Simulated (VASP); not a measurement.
Crystal: LiBr.

```xyz
2
Lattice="0.0000 2.7395 2.7395 2.7395 0.0000 2.7395 2.7395 2.7395 0.0000" Properties=species:S:1:pos:R:3 pbc="T T T"
Li    0.0000    0.0000    0.0000
Br    2.7395    2.7395    2.7395
```

Program: VASP 6.6.1. Alike in all runs: task single point; no spin polarisation; cell as given; smearing gaussian 0.01 eV.

Task: Order these runs on this cell by their band gap on the k mesh, lowest first.
A. level r2SCAN; potentials or basis VASP PAW PBE potentials, release 64 (Li_sv, Br); k mesh 4 × 4 × 4; cutoff (eV) 830
B. level PBE; potentials or basis VASP PAW PBE potentials, release 64 (Li_sv, Br); k mesh 8 × 8 × 8; cutoff (eV) 750
C. level LDA; potentials or basis VASP PAW LDA potentials, release 64 (Li_sv, Br); k mesh 4 × 4 × 4; cutoff (eV) 750

Result: C (4.71 eV), B (4.99 eV), A (5.93 eV).

Caveats: some runs use coarse meshes.

A k mesh can miss the band edges.

Wall times with 2 atoms in the input: LDA single point, 4.4 s; PBE single point, 13 s; r2SCAN single point, 27 s. They ran on one MPI rank of Intel Xeon Platinum 8559C (Emerald Rapids). Each time covers all that its run computed. The hosts were shared with other jobs, which can slow a run.
